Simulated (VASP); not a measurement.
The system is B4Pd.

```
B Pd
1.0
    -2.38998    2.38998    2.38998
     2.38998   -2.38998    2.38998
     2.38998    2.38998   -2.38998
B Pd
4 1
Direct
  0.48200 0.48200 0.48200
  0.00000 0.00000 0.51800
  0.00000 0.51800 0.00000
  0.51800 0.00000 0.00000
  0.00000 0.00000 0.00000
```

The cell was generated, and may not be a known phase.

* Program: VASP 6.6.1
* Task: relaxation of cell and atoms
* Functional: PBE
* Potentials or basis: VASP PAW PBE potentials, release 64 (B, Pd)
* Cutoff: 500 eV
* k mesh: 6 × 6 × 6
* Occupations: gaussian, width 0.1 eV
* Spin: no spin polarisation

At the start: pressure -3.2 GPa; volume 10.92 Å³/atom.

**Question.** How do energy, volume and symmetry change on relaxing?

**Answer.** Over 3 steps the energy falls by 50.9 meV/atom and the volume is 10.59 Å³/atom (-3.0 %); space group I-43m (No. 217, to 0.1 Å) before, Im-3m (No. 229, to 0.1 Å).

Step by step:
```tsv
step	energy change (eV)	largest force (eV/Å)	pressure (GPa)	volume (Å³)
1	0.0000	1.5809	-3.17	54.61
2	-0.2540	0.0390	0.66	52.92
3	-0.2543	0.0180	0.47	52.97
```

Final structure:
```yaml
crystal:
  lattice:
    - [-2.36592, 2.36592, 2.36592]
    - [2.36592, -2.36592, 2.36592]
    - [2.36592, 2.36592, -2.36592]
  atoms:
    - { symbol: B, position: [0.49981, 0.49981, 0.49981] }
    - { symbol: B, position: [0.00000, 0.00000, 0.50019] }
    - { symbol: B, position: [0.00000, 0.50019, 0.00000] }
    - { symbol: B, position: [0.50019, 0.00000, 0.00000] }
    - { symbol: Pd, position: [0.00000, 0.00000, 0.00000] }
```

Cost: the PBE cell relaxation behind this (5 atoms in its input) needed 34 s on one MPI rank of Intel Xeon 8481C. Command: `mpirun -np 1 vasp_std > vasp.out`. The host was shared with other jobs, which can slow a run.
